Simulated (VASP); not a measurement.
Write the native input for VASP 6.6.1 that does the following.

- Task: single point
- Functional: PBE
- Potentials or basis: VASP PAW PBE potentials, release 64 (Er_3, Al, F), 4f in core
- Cutoff: 600 eV
- k mesh: 6 × 6 × 2
- Occupations: gaussian, width 0.2 eV
- Spin: no spin polarisation
- Dipole correction: no
- Mended: yes
- Further INCAR settings: ALGO = Normal; EDIFF = 1e-06; NBANDS = 36

The structure of ErAlF2 lies in POSCAR:

```
ErAlF2
1.0
    3.7740037374      0.0000000000      0.0000000000
   -1.8870018687      3.2683831106      0.0000000000
    0.0000000000      0.0000000000     12.7174897669
Er Al F
2 2 4
Direct
    0.0000000000      0.0000000000      0.5000000000
    0.0000000000      0.0000000000      0.0000000000
    0.6666666667      0.3333333333      0.2500000000
    0.3333333333      0.6666666667      0.7500000000
    0.3333333333      0.6666666667      0.4571429017
    0.6666666667      0.3333333333      0.9571429017
    0.3333333333      0.6666666667      0.0428570983
    0.6666666667      0.3333333333      0.5428570983
```

The input as run:

INCAR

```
PREC     = Accurate       # precision mode
ENCUT    = 600            # plane-wave cutoff, eV
EDIFF    = 1E-6           # SCF threshold, eV
ISMEAR   = 0              # smearing method
SIGMA    = 0.2            # smearing width, eV
LREAL    = F              # projectors in reciprocal space
LASPH    = T              # aspherical terms in the spheres
NELM     = 200            # most SCF steps
ALGO     = Normal         # electronic algorithm
ISIF     = 2              # what is computed and relaxed
LWAVE    = F              # write WAVECAR
LCHARG   = F              # write CHGCAR
GGA      = PE             # functional
NBANDS   = 36             # bands
GGA_COMPAT= F            
LMAXMIX  = 6              # l up to which the mixer works
```

KPOINTS

```
Automatic mesh
0
Gamma
  6 6 2
```

Potentials or basis: VASP PAW PBE potentials, release 64 (Er_3, Al, F), 4f in core.

Run with:

```bash
$ cat potpaw_PBE.64/Er_3/POTCAR potpaw_PBE.64/Al/POTCAR potpaw_PBE.64/F/POTCAR > POTCAR
$ mpirun -np 1 vasp_std > vasp.out
```

Results of the run:

```
Pressure               : 0.5 GPa
Largest force          : 0.048 eV/Å
Band gap on the k mesh : zero (bands 26 and 27 overlap by 0.40 eV)
```

Caveat: spin-orbit coupling is left out, which moves the levels of the heavy elements; the 4f electrons are frozen in the core, so they carry no moment and show no levels; the run has no spin polarisation.

Run time: 60 s on 1 thread of AMD EPYC 9R45 96-Core Processor (Zen 5), on a shared host, peak memory 0.31 GiB.
